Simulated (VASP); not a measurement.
# Al32O (a cell with a defect) in VASP: single point with LDA

Aim: the single point of Al32O (a cell with a defect) with LDA.

Everything below comes from runs of VASP 6.6.1. Logs are shortened: lines on timing, memory, paths and dates and some standing lists are left out, and cuts for length are marked.

**1. The cell of the first run**

The cell holds a defect, 33 atoms: a = 8.100 Å, b = 8.100 Å, c = 8.100 Å, α = 90.00°, β = 90.00°, γ = 90.00°.

**2. Single point, LDA**

The input, INCAR:

```
SYSTEM = Al32O
PREC = Accurate ; ENCUT = 520
EDIFF = 1E-6 ; ISMEAR = -1
SIGMA = 0.05 ; LREAL = Auto
LASPH = .TRUE. ; NELM = 60
ALGO = Normal ; ISIF = 2
LWAVE = .FALSE. ; LCHARG = .TRUE.
GGA = CA ; LELF = .TRUE.
LVHAR = .TRUE. ; NBANDS = 73
```

The input, KPOINTS:

```
Automatic mesh
0
G
  3 3 3
  0 0 0
```

The input, POSCAR:

```
Al32O
1.0
    8.1000000000      0.0000000000      0.0000000000
    0.0000000000      8.1000000000      0.0000000000
    0.0000000000      0.0000000000      8.1000000000
Al O
32 1
Direct
    0.4994219753     -0.0009420988      0.0027693827
    0.7512964198      0.2509254321      0.0027006173
    0.7512255556     -0.0009128395      0.2467344444
    0.0033922222      0.0001135802      0.0028306173
    0.2471925926      0.2498434568      0.0028976543
    0.5004095062      0.5030409877      0.0028441975
    0.7501464198      0.7468302469      0.0028997531
    0.2472466667      0.0001017284      0.2466887654
    0.4994739506      0.2508303704      0.2466539506
    0.7501196296      0.5030554321      0.2466840741
    0.4906748148     -0.0095458025      0.4903935802
    0.7598404938      0.2596690123      0.4901787654
    0.7596966667     -0.0096286420      0.7594562963
    0.0018090123      0.5014486420      0.0012837037
    0.2488296296      0.7485097531      0.0012462963
    0.0033430864      0.2498080247      0.2467517284
    0.2488019753      0.5014387654      0.2482980247
    0.5004134568      0.7469550617      0.2467448148
    0.0033900000     -0.0008882716      0.4988937037
    0.2474181481      0.2509303704      0.4987956790
    0.4994314815      0.5030370370      0.4988513580
    0.7512653086      0.7470334568      0.4988281481
    0.2473702469     -0.0009628395      0.7506919753
    0.4907940741      0.2593534568      0.7592518519
    0.7512630864      0.5030146914      0.7506744444
    0.0018109877      0.7484820988      0.2482904938
    0.0033869136      0.5030362963      0.4999614815
    0.2472039506      0.7468425926      0.4999227160
    0.0034455556      0.2508261728      0.7506125926
    0.2472274074      0.5030586420      0.7496688889
    0.4994696296      0.7469039506      0.7506246914
    0.0033530864      0.7469558025      0.7496555556
    0.6254437037      0.1250418519      0.6247056790
```

Potentials or basis: VASP PAW LDA potentials, release 64 (Al, O).

Run with:

```bash
$ cat potpaw_LDA.64/Al/POTCAR potpaw_LDA.64/O/POTCAR > POTCAR
$ mpirun -np 1 vasp_std > vasp.out
```

OUTCAR:

```text
SYSTEM = Al32O
   PREC = Accurate
   ENCUT = 520
   EDIFF = 1E-6
   ISMEAR = -1
   LREAL = Auto
   LASPH = .TRUE.
   NELM = 60
   ISIF = 2
   GGA = CA

 ion  position               nearest neighbor table
   1  0.499  0.999  0.003-   9 2.84   3 2.84  18 2.84   8 2.84  15 2.87   7 2.88   5 2.88   2 2.89
                            13 2.89  23 2.89  24 2.89  31 2.89
   2  0.751  0.251  0.003-   9 2.84   3 2.84  16 2.84  10 2.84  14 2.87   4 2.88   6 2.88   1 2.89
                            25 2.89  13 2.89  29 2.89  24 2.89
   3  0.751  0.999  0.247-   1 2.84   2 2.84   4 2.84   7 2.84  26 2.87  16 2.88  18 2.88   9 2.88
                            22 2.89  19 2.89  12 2.89  11 2.89
   4  0.003  0.000  0.003-  13 2.79   8 2.79   5 2.83  16 2.83   3 2.84  23 2.84  15 2.85  26 2.85
                             2 2.88  29 2.88  32 2.90   7 2.90
   5  0.247  0.250  0.003-  24 2.79  16 2.79   4 2.83   8 2.83  29 2.84   9 2.84  14 2.85  17 2.85
                            23 2.88   1 2.88   6 2.90  30 2.90
   6  0.500  0.503  0.003-  24 2.79  18 2.79   7 2.83  10 2.83   9 2.84  31 2.84  15 2.85  17 2.85
                             2 2.88  25 2.88  30 2.90   5 2.90
   7  0.750  0.747  0.003-  13 2.79  10 2.79   6 2.83  18 2.83  25 2.84   3 2.84  14 2.85  26 2.85
                             1 2.88  31 2.88  32 2.90   4 2.90
   8  0.247  0.000  0.247-  11 2.79   4 2.79   5 2.83  16 2.83  19 2.84   1 2.84  15 2.85  26 2.85
                            20 2.88   9 2.88  18 2.90  28 2.90
   9  0.499  0.251  0.247-   1 2.84   2 2.84   6 2.84   5 2.84  17 2.87  10 2.88   8 2.88   3 2.88
[... 32 lines left out ...]
                             2 2.89  12 2.89  29 2.89  24 2.89
  26  0.002  0.748  0.248-  17 2.83  14 2.83  15 2.83  28 2.85   8 2.85   7 2.85   4 2.85  27 2.85
                            10 2.85  22 2.87   3 2.87  19 2.87
  27  0.003  0.503  0.500-  12 2.79  28 2.79  30 2.83  32 2.83  22 2.84  20 2.84  17 2.85  26 2.85
                            25 2.88  29 2.88  16 2.90  10 2.90
  28  0.247  0.747  0.500-  11 2.79  27 2.79  30 2.83  32 2.83  21 2.84  19 2.84  26 2.85  17 2.85
                            23 2.88  31 2.88  18 2.90   8 2.90
  29  0.003  0.251  0.751-  23 2.84  20 2.84  30 2.84   5 2.84  14 2.87  27 2.88   4 2.88  19 2.88
                             2 2.89  25 2.89  12 2.89  13 2.89
  30  0.247  0.503  0.750-  24 2.79  32 2.79  28 2.83  27 2.83  29 2.84  31 2.84  15 2.85  14 2.85
                            20 2.88  21 2.88   6 2.90   5 2.90
  31  0.499  0.747  0.751-  21 2.84  25 2.84   6 2.84  30 2.84  15 2.87   7 2.88  28 2.88  22 2.88
                            13 2.89  11 2.89  23 2.89   1 2.89
  32  0.003  0.747  0.750-  13 2.79  30 2.79  28 2.83  27 2.83  25 2.84  23 2.84  15 2.85  14 2.85
                            22 2.88  19 2.88   4 2.90   7 2.90
  33  0.625  0.125  0.625-  24 1.89  12 1.89  11 1.89  13 1.89

  LATTYP: Found a simple cubic cell.
 ALAT       =     8.1000000000

  Lattice vectors:

 A1 = (   8.1000000000,   0.0000000000,   0.0000000000)
 A2 = (   0.0000000000,   8.1000000000,   0.0000000000)
 A3 = (   0.0000000000,   0.0000000000,   8.1000000000)

Analysis of symmetry for initial positions (statically):
=====================================================================
 Subroutine PRICEL returns:
 Original cell was already a primitive cell.

 Routine SETGRP: Setting up the symmetry group for a
 simple cubic supercell.

 Subroutine GETGRP returns: Found  1 space group operations
 (whereof  1 operations were pure point group operations)
 out of a pool of 48 trial point group operations.

The static configuration has the point symmetry C_1 .

Analysis of symmetry for dynamics (positions and initial velocities):
=====================================================================
 Subroutine PRICEL returns:
 Original cell was already a primitive cell.

 Routine SETGRP: Setting up the symmetry group for a
 simple cubic supercell.

 Subroutine GETGRP returns: Found  1 space group operations
 (whereof  1 operations were pure point group operations)
 out of a pool of 48 trial point group operations.

The dynamic configuration has the point symmetry C_1 .

 Subroutine INISYM returns: Found  1 space group operations
 (whereof  1 operations are pure point group operations),
 and found     1 'primitive' translations

----------------------------------------------------------------------------------------

                                     Primitive cell

  volume of cell :     531.4410

  direct lattice vectors                    reciprocal lattice vectors
[... 90 lines left out ...]
     0.000000000  0.041152263  0.000000000     0.000000000  0.333333333  0.000000000
     0.000000000  0.000000000  0.041152263     0.000000000  0.000000000  0.333333333

  Length of vectors
     0.041152263  0.041152263  0.041152263

  Shift w.r.t. Gamma in fractional coordinates (k-lattice)
     0.000000000  0.000000000  0.000000000

 Subroutine IBZKPT returns following result:
 ===========================================

 Found     14 irreducible k-points:

 Following reciprocal coordinates:
            Coordinates               Weight
  0.000000  0.000000  0.000000      1.000000
  0.333333  0.000000  0.000000      2.000000
  0.000000  0.333333  0.000000      2.000000
  0.000000  0.000000  0.333333      2.000000
  0.333333  0.333333  0.000000      2.000000
  0.000000  0.333333  0.333333      2.000000
  0.333333  0.000000  0.333333      2.000000
 -0.333333  0.333333  0.000000      2.000000
 -0.333333  0.000000  0.333333      2.000000
  0.000000 -0.333333  0.333333      2.000000
  0.333333  0.333333  0.333333      2.000000
 -0.333333  0.333333  0.333333      2.000000
 -0.333333 -0.333333  0.333333      2.000000
  0.333333 -0.333333  0.333333      2.000000
   k-points           NKPTS =     14   k-points in BZ     NKDIM =     14   number of bands    NBANDS=     73
   number of dos      NEDOS =    301   number of ions     NIONS =     33
   total plane-waves  NPLWV = 216000
   dimension x,y,z NGX =    60 NGY =   60 NGZ =   60
   dimension x,y,z NGXF=   120 NGYF=  120 NGZF=  120
   ions per type =              32   1
   NGX,Y,Z   is equivalent  to a cutoff of  12.31, 12.31, 12.31 a.u.
   NGXF,Y,Z  is equivalent  to a cutoff of  24.63, 24.63, 24.63 a.u.
 SYSTEM =  Al32O
   PREC   = accura    normal or accurate (medium, high low for compatibility)
   ISTART =      0    job   : 0-new  1-cont  2-samecut
   ICHARG =      2    charge: 1-file 2-atom 10-const
   ISPIN  =      1    spin polarized calculation?
   LNONCOLLINEAR =      F non collinear calculations
   LSORBIT =      F    spin-orbit coupling
   LASPH  =      T    aspherical Exc in radial PAW
   ENCUT  =  520.0 eV  38.22 Ry    6.18 a.u.  15.06 15.06 15.06*2*pi/ulx,y,z
   NELM   =     60;   NELMIN=  2; NELMDL= -5     # of ELM steps
   EDIFF  = 0.1E-05   stopping-criterion for ELM
   LREAL  =      T    real-space projection
   EDIFFG = 0.1E-04   stopping-criterion for IOM
   NSW    =      0    number of steps for IOM
   IBRION =     -1    ionic relax: 0-MD 1-quasi-New 2-CG
   NFREE  =      0    steps in history (QN), initial steepest desc. (CG)
   ISIF   =      2    stress and relaxation
   ISYM   =      2    0-nonsym 1-usesym 2-fastsym
   POTIM  = 0.5000    time-step for ionic-motion
   TEBEG  =    0.0;   TEEND  =   0.0 temperature during run
   PSTRESS=    0.0 pullay stress
   NELECT =     102.0000    total number of electrons
   NUPDOWN=      -1.0000    fix difference up-down
   EMIN   =  10.00;   EMAX   =-10.00  energy-range for DOS
   EFERMI =   0.00;   METHOD = LEGACY
   ISMEAR =    -1;   SIGMA  =   0.05  broadening in eV -4-tet -1-fermi 0-gaus
   EFERMI_NEDOS =   21; number of points for ismear=-14 and -15
   IALGO  =     38    algorithm
   IMIX   =      4    mixing-type and parameters
     AMIX     =   0.40;   BMIX     =  1.00
     AMIX_MAG =   1.60;   BMIX_MAG =  1.00
  volume/ion in A,a.u.               =      16.10       108.68
  Fermi-wavevector in a.u.,A,eV,Ry     =   0.944329  1.784523 12.133087  0.891757
  Thomas-Fermi vector in A             =   2.072123
   LORBIT       =      0    0 simple, 1 ext, 2 COOP (PROOUT), +10 PAW based schemes
   GGA     = CA    functional components
   LHFCALC =     F    Hartree Fock is set to
   AEXX    =    0.0000 exact exchange contribution
   IVDW    =     0    specifies the selected vdW correction
   LEPSILON=     F    determine dielectric tensor
   LRPA    =     F    only Hartree local field effects (RPA)
 non-spin polarized calculation
  energy-cutoff  :      520.00
  volume of cell :      531.44
 maximum number of plane-waves:     14358
   NGX = 31   NGY = 31   NGZ = 31

 number of electron     101.9999992 magnetization

 Free energy of the ion-electron system (eV)
  ---------------------------------------------------
  ext. energy  EPLUGINS =         0.00000000
  ---------------------------------------------------
  free energy    TOTEN  =      -144.03405094 eV

  energy without entropy =     -143.96570347  energy(sigma->0) =     -143.99987721

 E-fermi :   7.7850     XC(G=0): -10.3896

 val. band max:        7.7583445238   @ k =   0.0000   0.3333   0.3333
 cond. band min:       7.8645261952   @ k =   0.3333   0.0000   0.0000
 fundamental gap:      0.1061816714
 Fermi energy:         7.7849625789

 k-point     1 :       0.0000    0.0000    0.0000
  band No.  band energies     occupation
      1     -13.3789      2.00000
      2      -3.1307      2.00000
      3      -1.3728      2.00000
      4      -1.3706      2.00000
      5      -1.3696      2.00000
      6      -1.0370      2.00000
[... 913 lines left out ...]
     62       9.6235      0.00000
     63       9.6242      0.00000
 [bands above 63 left out]

------------------------ aborting loop because EDIFF is reached ----------------------------------------

  FORCE on cell =-STRESS in cart. coord.  units (eV):
  Direction    XX          YY          ZZ          XY          YZ          ZX
  --------------------------------------------------------------------------------------
  -------------------------------------------------------------------------------------
  Total       -8.3546646     -8.3579128     -8.3545186      0.0026562     -0.0029273     -0.0054208
  in kB      -25.1874699    -25.1972627    -25.1870298      0.0080077     -0.0088253     -0.0163424
  external PRESSURE =     -25.1905875 kB  Pullay stress =       0.0000000 kB

 VOLUME and BASIS-vectors are now :
 -----------------------------------------------------------------------------
  energy-cutoff  :      520.00
  volume of cell :      531.44
      direct lattice vectors                 reciprocal lattice vectors
     8.100000000  0.000000000  0.000000000     0.123456790  0.000000000  0.000000000
     0.000000000  8.100000000  0.000000000     0.000000000  0.123456790  0.000000000
     0.000000000  0.000000000  8.100000000     0.000000000  0.000000000  0.123456790

 POSITION                                       TOTAL-FORCE (eV/Angst)
 -----------------------------------------------------------------------------------
      4.04532      8.09237      0.02243         0.001990      0.001701     -0.005550
      6.08550      2.03250      0.02188        -0.002242     -0.002586     -0.005146
      6.08493      8.09261      1.99855        -0.002360      0.001449      0.005728
      0.02748      0.00092      0.02293        -0.003092      0.002752     -0.002169
      2.00226      2.02373      0.02347         0.004747     -0.004252     -0.004345
      4.05332      4.07463      0.02304         0.003328     -0.003664     -0.004696
[... 25 lines left out ...]
      0.02716      6.05034      6.07221        -0.002135      0.002205     -0.002970
      5.06609      1.01284      5.06012        -0.003365     -0.005732      0.001923
 -----------------------------------------------------------------------------------
    total drift:                               -0.005079      0.007174      0.000986

  FREE ENERGIE OF THE ION-ELECTRON SYSTEM (eV)
  ---------------------------------------------------
  free  energy   TOTEN  =      -144.0340509391 eV

  energy  without entropy=     -143.9657034727  energy(sigma->0) =     -143.99987721
```

Wall time 18 min (1 thread of Intel Xeon (Emerald Rapids), shared host); peak memory 0.59 GiB.

What came out:

| Property | Result |
| --- | --- |
| Free energy | -144.0341 eV |
| Pressure | -2.5 GPa |
| Largest force | 0.033 eV/Å |
| Band gap on the k mesh | zero (bands 51 and 52 overlap by 0.36 eV) |

Forces in eV/Å, atoms in the order of the input:
```
Al   0.002  0.002 -0.006
Al  -0.002 -0.003 -0.005
Al  -0.002  0.001  0.006
Al  -0.003  0.003 -0.002
Al   0.005 -0.004 -0.004
Al   0.003 -0.004 -0.005
Al  -0.003  0.003 -0.003
Al   0.003  0.004  0.003
Al   0.001 -0.001  0.007
Al  -0.002 -0.002  0.002
Al  -0.011 -0.013 -0.017
Al   0.014  0.010 -0.012
Al   0.017 -0.011  0.009
Al  -0.002 -0.001 -0.002
Al   0.002  0.001 -0.001
Al  -0.002 -0.002  0.002
Al   0.002 -0.001  0.002
Al   0.003  0.002  0.002
Al  -0.006  0.001  0.002
Al   0.004 -0.003  0.002
Al   0.002 -0.006  0.002
Al  -0.002  0.005  0.002
Al   0.005  0.002 -0.002
Al  -0.017  0.021  0.018
Al  -0.003 -0.006 -0.001
Al  -0.002  0.002  0.002
Al  -0.002 -0.002  0.002
Al   0.003  0.003  0.003
Al  -0.007 -0.001 -0.001
Al   0.005 -0.004 -0.004
Al   0.000  0.006  0.000
Al  -0.002  0.002 -0.003
O   -0.003 -0.006  0.002
```

The gap in the log of VASP goes by the Fermi energy; the results here count the filled bands.